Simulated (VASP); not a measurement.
A run of VASP 6.6.1 is set up as follows.

File INCAR:

```
PREC = Accurate
ENCUT = 520
EDIFF = 1E-6
ISMEAR = -1
SIGMA = 0.01
LREAL = F
LASPH = T
NELM = 60
ALGO = Normal
ISIF = 2
LWAVE = F
LCHARG = T
LELF = T
LVHAR = T
NBANDS = 8
```

File KPOINTS:

```
regular mesh
0
Gamma
  1 1 1
```

Contents of POSCAR:

```
H
1.0
   12.0000000000      0.0000000000      0.0000000000
    0.0000000000     12.3000000000      0.0000000000
    0.0000000000      0.0000000000     12.6000000000
H
2
Direct
    0.5000000000      0.5000000000      0.4696315780
    0.5000000000      0.5000000000      0.5303684220
```

Potentials or basis: VASP PAW LDA potentials, release 64 (H).

Launch:

```bash
$ cat potpaw_LDA.64/H/POTCAR > POTCAR
$ mpirun -np 1 vasp_gam > vasp.out
```

Q: What does it give for the gap between the frontier levels?

A: 10.04 eV.

Q: Estimate the largest force.

A: 0.015 eV/Å.

Forces on the atoms (eV/Å):
```
H    0.000  0.000 -0.015
H    0.000  0.000  0.015
```

Timing: the LDA single point behind this (2 atoms in its input) took 1.9 min on one MPI rank of Intel Xeon Platinum 8259CL (Skylake/Cascade Lake). The host was shared with other jobs.
